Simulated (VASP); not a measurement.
Here is a VASP 6.6.1 calculation.

The input INCAR:

```
PREC = Accurate
ENCUT = 500
EDIFF = 1E-6
ISMEAR = 0
SIGMA = 0.15
LREAL = F
LASPH = T
NELM = 120
ALGO = Normal
ISIF = 2
LWAVE = F
LCHARG = F
GGA = PE
NBANDS = 55
GGA_COMPAT = F
```

KPOINTS

```
regular mesh
0
Gamma
  3 3 1
```

File POSCAR:

```
Rb2PbS2
1.0
    5.4747938088      0.0000000000      0.0000000000
    0.0000000000      5.4747938088      0.0000000000
    0.0000000000      0.0000000000     14.5428540795
Rb Pb S
4 2 4
Direct
    0.5000000000      0.5000000000      0.0000000000
    0.0000000000      0.0000000000      0.0000000000
    0.0000000000      0.5000000000      0.6816833030
    0.5000000000      0.0000000000      0.3183166970
    0.0000000000      0.5000000000      0.4271401388
    0.5000000000      0.0000000000      0.5728598612
    0.5000000000      0.5000000000      0.5000000000
    0.0000000000      0.0000000000      0.5000000000
    0.0000000000      0.5000000000      0.8825271347
    0.5000000000      0.0000000000      0.1174728653
```

Potentials or basis: VASP PAW PBE potentials, release 64 (Rb_sv, Pb_d, S).

Command:

```bash
$ cat potpaw_PBE.64/Rb_sv/POTCAR potpaw_PBE.64/Pb_d/POTCAR potpaw_PBE.64/S/POTCAR > POTCAR
$ mpirun -np 1 vasp_std > vasp.out
```

(1) Predict the largest force.

(2) Estimate the pressure.

(3) Predict the band gap on the k mesh.

## Answers

(1) 0.075 eV/Å.

(2) 0.1 GPa.

(3) zero (filled and empty bands touch).

Caveat: the k points lie up to 0.43 Å⁻¹ apart; spin-orbit coupling is left out, which moves the levels of the heavy elements.

The PBE single point behind this (10 atoms in its input) needed 2.2 min of wall time on one MPI rank of Intel Xeon (Emerald Rapids). The host was shared with other jobs.
